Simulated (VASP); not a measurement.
# Sn12SO23 (a cell with a defect) in VASP: single point with PBE

Aim: the single point of Sn12SO23 (a cell with a defect) with PBE.

Everything below comes from runs of VASP 6.6.1. Logs are shortened: lines on timing, memory, paths and dates and some standing lists are left out, and cuts for length are marked.

### 1 The cell of the first run

The cell holds a defect, 36 atoms: a = 6.827 Å, b = 6.827 Å, c = 9.723 Å, α = 90.00°, β = 90.00°, γ = 89.07°.

### 2 Single point, PBE

Input file INCAR:

```
SYSTEM = Sn12SO23
ALGO = Normal
EDIFF = 1E-7
ENCUT = 520
GGA = PE
ISIF = 2
ISMEAR = -1
LASPH = .TRUE.
LCHARG = .TRUE.
LELF = .TRUE.
LREAL = Auto
LVHAR = .TRUE.
LWAVE = .FALSE.
NBANDS = 180
NELM = 100
PREC = Accurate
SIGMA = 0.01
```

Input file KPOINTS:

```
k-points
0
G
  3 3 2
  0 0 0
```

Input file POSCAR:

```
Sn12SO23
1.0
    4.7880040000      4.8665820000      0.0000000000
   -4.7880040000      4.8665820000      0.0000000000
    0.0000000000      0.0000000000      9.7226940000
Sn S O
12 1 23
Direct
    0.5000000000      0.0000000000      0.1666666667
    0.5000000000      0.0000000000      0.5000000000
    0.5000000000      0.0000000000      0.8333333333
    0.0000000000      0.5000000000      0.1666666667
    0.0000000000      0.5000000000      0.5000000000
    0.0000000000      0.5000000000      0.8333333333
    0.0000000000      0.0000000000      0.0000000000
    0.0000000000      0.0000000000      0.3333333333
    0.0000000000      0.0000000000      0.6666666667
    0.5000000000      0.5000000000      0.0000000000
    0.5000000000      0.5000000000      0.3333333333
    0.5000000000      0.5000000000      0.6666666667
    0.3064485000      0.0145935000      0.0000000000
    0.3064485000      0.0145935000      0.3333333333
    0.3064485000      0.0145935000      0.6666666667
    0.8064485000      0.5145935000      0.0000000000
    0.8064485000      0.5145935000      0.3333333333
    0.8064485000      0.5145935000      0.6666666667
    0.4854065000      0.6935515000      0.1666666667
    0.4854065000      0.6935515000      0.5000000000
    0.4854065000      0.6935515000      0.8333333333
    0.9854065000      0.1935515000      0.1666666667
    0.9854065000      0.1935515000      0.5000000000
    0.9854065000      0.1935515000      0.8333333333
    0.5145935000      0.3064485000      0.1666666667
    0.5145935000      0.3064485000      0.5000000000
    0.5145935000      0.3064485000      0.8333333333
    0.0145935000      0.8064485000      0.1666666667
    0.0145935000      0.8064485000      0.5000000000
    0.0145935000      0.8064485000      0.8333333333
    0.6935515000      0.9854065000      0.0000000000
    0.6935515000      0.9854065000      0.3333333333
    0.6935515000      0.9854065000      0.6666666667
    0.1935515000      0.4854065000      0.0000000000
    0.1935515000      0.4854065000      0.3333333333
    0.1935515000      0.4854065000      0.6666666667
```

Potentials or basis: VASP PAW PBE potentials, release 64 (Sn_d, S, O).

On the command line:

```
cat potpaw_PBE.64/Sn_d/POTCAR potpaw_PBE.64/S/POTCAR potpaw_PBE.64/O/POTCAR > POTCAR
mpirun -np 1 vasp_std > vasp.out
```

OUTCAR:

```text
SYSTEM = Sn12SO23
   EDIFF = 1E-7
   ENCUT = 520
   GGA = PE
   ISIF = 2
   ISMEAR = -1
   LASPH = .TRUE.
   LREAL = Auto
   NELM = 100
   PREC = Accurate

 ion  position               nearest neighbor table
   1  0.500  0.000  0.167-  14 2.09  32 2.09  31 2.09  13 2.09  19 2.10  25 2.10   2 3.24   3 3.24

   2  0.500  0.000  0.500-  14 2.09  15 2.09  32 2.09  33 2.09  20 2.10  26 2.10   1 3.24   3 3.24

   3  0.500  0.000  0.833-  15 2.09  33 2.09  31 2.09  13 2.09  21 2.10  27 2.10   2 3.24   1 3.24
[... 41 lines left out ...]
  35  0.194  0.485  0.333-   4 2.09   5 2.09  11 2.10
  36  0.194  0.485  0.667-   6 2.09   5 2.09  12 2.10

  LATTYP: Found a base centered orthorhombic cell.
 ALAT       =     9.5760080000
 B/A-ratio  =     1.0164114316
 C/A-ratio  =     1.0153180741

  Lattice vectors:

 A1 = (   4.7880040000,  -4.8665820000,   0.0000000000)
 A2 = (   4.7880040000,   4.8665820000,   0.0000000000)
 A3 = (   0.0000000000,   0.0000000000,   9.7226940000)

Analysis of symmetry for initial positions (statically):
=====================================================================
 Subroutine PRICEL returns:
 Original cell was already a primitive cell.

 Routine SETGRP: Setting up the symmetry group for a
 base centered orthorhombic supercell.

 Subroutine GETGRP returns: Found  2 space group operations
 (whereof  2 operations were pure point group operations)
 out of a pool of  8 trial point group operations.

The static configuration has the point symmetry C_1h.

Analysis of symmetry for dynamics (positions and initial velocities):
=====================================================================
 Subroutine PRICEL returns:
 Original cell was already a primitive cell.

 Routine SETGRP: Setting up the symmetry group for a
 base centered orthorhombic supercell.

 Subroutine GETGRP returns: Found  2 space group operations
 (whereof  2 operations were pure point group operations)
 out of a pool of  8 trial point group operations.

The dynamic configuration has the point symmetry C_1h.

 Subroutine INISYM returns: Found  2 space group operations
 (whereof  2 operations are pure point group operations),
 and found     1 'primitive' translations

----------------------------------------------------------------------------------------
[... 148 lines left out ...]
   EDIFFG = 0.1E-05   stopping-criterion for IOM
   NSW    =      0    number of steps for IOM
   IBRION =     -1    ionic relax: 0-MD 1-quasi-New 2-CG
   NFREE  =      0    steps in history (QN), initial steepest desc. (CG)
   ISIF   =      2    stress and relaxation
   ISYM   =      2    0-nonsym 1-usesym 2-fastsym
   POTIM  = 0.5000    time-step for ionic-motion
   TEBEG  =    0.0;   TEEND  =   0.0 temperature during run
   PSTRESS=    0.0 pullay stress
   NELECT =     312.0000    total number of electrons
   NUPDOWN=      -1.0000    fix difference up-down
   EMIN   =  10.00;   EMAX   =-10.00  energy-range for DOS
   EFERMI =   0.00;   METHOD = LEGACY
   ISMEAR =    -1;   SIGMA  =   0.01  broadening in eV -4-tet -1-fermi 0-gaus
   EFERMI_NEDOS =   21; number of points for ismear=-14 and -15
   IALGO  =     38    algorithm
   IMIX   =      4    mixing-type and parameters
     AMIX     =   0.40;   BMIX     =  1.00
     AMIX_MAG =   1.60;   BMIX_MAG =  1.00
  volume/ion in A,a.u.               =      12.59        84.94
  Fermi-wavevector in a.u.,A,eV,Ry     =   1.445644  2.731871 28.434627  2.089886
  Thomas-Fermi vector in A             =   2.563802
   LORBIT       =      0    0 simple, 1 ext, 2 COOP (PROOUT), +10 PAW based schemes
   GGA     = PE    functional components
   LHFCALC =     F    Hartree Fock is set to
   AEXX    =    0.0000 exact exchange contribution
   IVDW    =     0    specifies the selected vdW correction
   LEPSILON=     F    determine dielectric tensor
   LRPA    =     F    only Hartree local field effects (RPA)
 non-spin polarized calculation
  energy-cutoff  :      520.00
  volume of cell :      453.10
 maximum number of plane-waves:     12216
 NGX is ok and might be reduce to    54

 number of electron     312.0000055 magnetization

 Free energy of the ion-electron system (eV)
  ---------------------------------------------------
  ext. energy  EPLUGINS =         0.00000000
  ---------------------------------------------------
  free energy    TOTEN  =      -216.31738488 eV

  energy without entropy =     -216.31738488  energy(sigma->0) =     -216.31738488

 E-fermi :   6.0692     XC(G=0): -11.0510

 val. band max:        5.8287537404   @ k =   0.0000   0.0000   0.0000
 cond. band min:       6.7628345082   @ k =   0.0000   0.0000   0.0000
 fundamental gap:      0.9340807678
 Fermi energy:         6.0691529889

 k-point     1 :       0.0000    0.0000    0.0000
  band No.  band energies     occupation
      1     -15.3507      2.00000
      2     -15.2049      2.00000
      3     -15.0816      2.00000
      4     -15.0680      2.00000
      5     -15.0133      2.00000
      6     -14.9696      2.00000
[... 1699 lines left out ...]
    167      11.5511      0.00000
    168      11.5578      0.00000
 [bands above 168 left out]

------------------------ aborting loop because EDIFF is reached ----------------------------------------

  FORCE on cell =-STRESS in cart. coord.  units (eV):
  Direction    XX          YY          ZZ          XY          YZ          ZX
  --------------------------------------------------------------------------------------
  -------------------------------------------------------------------------------------
  Total       19.6852809     19.3126893     24.0527471     14.0640988      0.0000000      0.0000000
  in kB       69.6076602     68.2901668     85.0511330     49.7310154      0.0000000      0.0000000
  external PRESSURE =      74.3163200 kB  Pullay stress =       0.0000000 kB

 VOLUME and BASIS-vectors are now :
 -----------------------------------------------------------------------------
  energy-cutoff  :      520.00
  volume of cell :      453.10
      direct lattice vectors                 reciprocal lattice vectors
     4.788004000  4.866582000  0.000000000     0.104427649  0.102741513  0.000000000
    -4.788004000  4.866582000  0.000000000    -0.104427649  0.102741513  0.000000000
     0.000000000  0.000000000  9.722694000     0.000000000  0.000000000  0.102852152

 POSITION                                       TOTAL-FORCE (eV/Angst)
 -----------------------------------------------------------------------------------
      2.39400      2.43329      1.62045         3.631747      3.129817      6.056193
      2.39400      2.43329      4.86135        -0.080797     -0.072288      0.000000
      2.39400      2.43329      8.10224         3.631747      3.129817     -6.056193
     -2.39400      2.43329      1.62045        -0.100135     -0.061245      0.139332
     -2.39400      2.43329      4.86135        -0.026354     -0.023703      0.000000
     -2.39400      2.43329      8.10224        -0.100135     -0.061245     -0.139332
[... 28 lines left out ...]
     -1.39740      3.30420      3.24090        -0.039221      0.050478     -0.018054
     -1.39740      3.30420      6.48180        -0.039221      0.050478      0.018054
 -----------------------------------------------------------------------------------
    total drift:                                0.003769      0.001181     -0.000000

  FREE ENERGIE OF THE ION-ELECTRON SYSTEM (eV)
  ---------------------------------------------------
  free  energy   TOTEN  =      -216.3173848823 eV

  energy  without entropy=     -216.3173848823  energy(sigma->0) =     -216.31738488
```

OSZICAR:

```text
N       E                     dE             d eps       ncg     rms          rms(c)
DAV:   1     0.645883670240E+04    0.64588E+04   -0.12531E+05  3784   0.272E+03
DAV:   2     0.144513449719E+04   -0.50137E+04   -0.48258E+04  3600   0.877E+02
[... 11 lines left out ...]
DAV:  14    -0.216317386561E+03    0.11879E-04   -0.12376E-04  5008   0.521E-02    0.262E-02
DAV:  15    -0.216317387549E+03   -0.98761E-06   -0.24317E-05  4656   0.189E-02    0.107E-02
DAV:  16    -0.216317386401E+03    0.11476E-05   -0.46442E-06  5400   0.812E-03    0.493E-03
DAV:  17    -0.216317385091E+03    0.13107E-05   -0.54786E-07  3848   0.344E-03    0.333E-03
DAV:  18    -0.216317384866E+03    0.22473E-06   -0.36548E-07  3144   0.274E-03    0.175E-03
DAV:  19    -0.216317384882E+03   -0.16531E-07   -0.16663E-07  2360   0.161E-03
   1 F= -.21631738E+03 E0= -.21631738E+03  d E =-.100923E-11
```

stdout:

```text
POSCAR found type information on POSCAR SnS O
 POSCAR found :  3 types and      36 ions
 scaLAPACK will be used
 LDA part: xc-table for (Slater+PW92), standard interpolation
 POSCAR, INCAR and KPOINTS ok, starting setup
 FFT: planning ... GRIDC
 FFT: planning ... GRID_SOFT
 FFT: planning ... GRID
 WAVECAR not read
 entering main loop
```

Run time: 29 min. Hardware: 1 thread of Intel Xeon Platinum 8259CL at 2.50GHz (Skylake/Cascade Lake), shared host; peak memory 0.79 GiB.

What came out:

```
Free energy            : -216.3174 eV
Pressure               : 7.4 GPa
Largest force          : 7.933 eV/Å
Band gap on the k mesh : 0.93 eV
```

Forces in eV/Å, atoms in the order of the input:
```
Sn   3.632  3.130  6.056
Sn  -0.081 -0.072  0.000
Sn   3.632  3.130 -6.056
Sn  -0.100 -0.061  0.139
Sn  -0.026 -0.024  0.000
Sn  -0.100 -0.061 -0.139
Sn  -5.262 -5.936  0.000
Sn  -0.001 -0.009  0.113
Sn  -0.001 -0.009 -0.113
Sn   0.095  0.167  0.000
Sn   0.033  0.036 -0.040
Sn   0.033  0.036  0.040
S   -2.502 -0.936  0.000
O    0.024 -0.069  0.195
O    0.024 -0.069 -0.195
O    0.075 -0.018  0.000
O    0.058 -0.031  0.019
O    0.058 -0.031 -0.019
O    0.331 -0.108  0.175
O    0.034  0.060  0.000
O    0.331 -0.108 -0.175
O   -0.148  0.099  0.236
O    0.050  0.029  0.000
O   -0.148  0.099 -0.236
O   -0.165  0.247  0.168
O   -0.036 -0.058  0.000
O   -0.165  0.247 -0.168
O    0.017 -0.265  0.255
O   -0.062 -0.045  0.000
O    0.017 -0.265 -0.255
O    0.657  0.730  0.000
O   -0.094  0.002 -0.089
O   -0.094  0.002  0.089
O   -0.037  0.060  0.000
O   -0.039  0.050 -0.018
O   -0.039  0.050  0.018
```

Caveat: spin-orbit coupling is left out, which moves the levels of the heavy elements.
